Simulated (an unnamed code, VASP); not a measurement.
## NiGe2 in VASP and in the unnamed code

```
Ni Ge
1.0
    -5.08756    0.00000    0.00000
     0.00000    0.00000   -5.08756
     0.00000  -10.17512    0.00000
Ni Ge
4 8
Direct
  0.00000 0.00000 0.50000
  0.00000 0.00000 0.00000
  0.50000 0.50000 0.75000
  0.50000 0.50000 0.25000
  0.75000 0.75000 0.87500
  0.75000 0.75000 0.37500
  0.25000 0.75000 0.62500
  0.25000 0.75000 0.12500
  0.25000 0.25000 0.87500
  0.25000 0.25000 0.37500
  0.75000 0.25000 0.62500
  0.75000 0.25000 0.12500
```

Alike in both runs: task single point; functional PBE; k mesh 4 × 4 × 2; occupations gaussian, width 0.2 eV; no spin polarisation.

```csv
,VASP,unnamed code
version,VASP 6.6.1,unnamed code
potentials or method,"VASP PAW PBE potentials, release 64 (Ni, Ge_d)","scalar-relativistic, plane waves, PAW"
plane-wave cutoff (eV),600,420
valence electrons in the cell,152,184
```

```tsv
	VASP	unnamed code	unnamed code less VASP
gap on the k mesh at the Fermi level (eV)	none	none	-
pressure (GPa)	-0.1	-0.2	-0.08
```

A gap of «none» marks a metal or a gap that the smearing closes. The functional is the same, so the differences come from potentials, cutoffs and numerics. VASP's potentials hold 152 valence electrons a cell and the unnamed code's 184, so a difference there can come from the potentials and not from the codes.

Run times:

- unnamed code: 22 s of wall time on 1 thread of an Arm Neoverse V1, started by `dft run input.yaml --threads 1 --pin off --max-ram 2560MiB --backend cpu --events-out ev --progress --plain --runs-dir out`.

Each run was timed once on a host shared with other jobs, which can slow it. A time includes anything else that the run computed. The unnamed code was a development build.
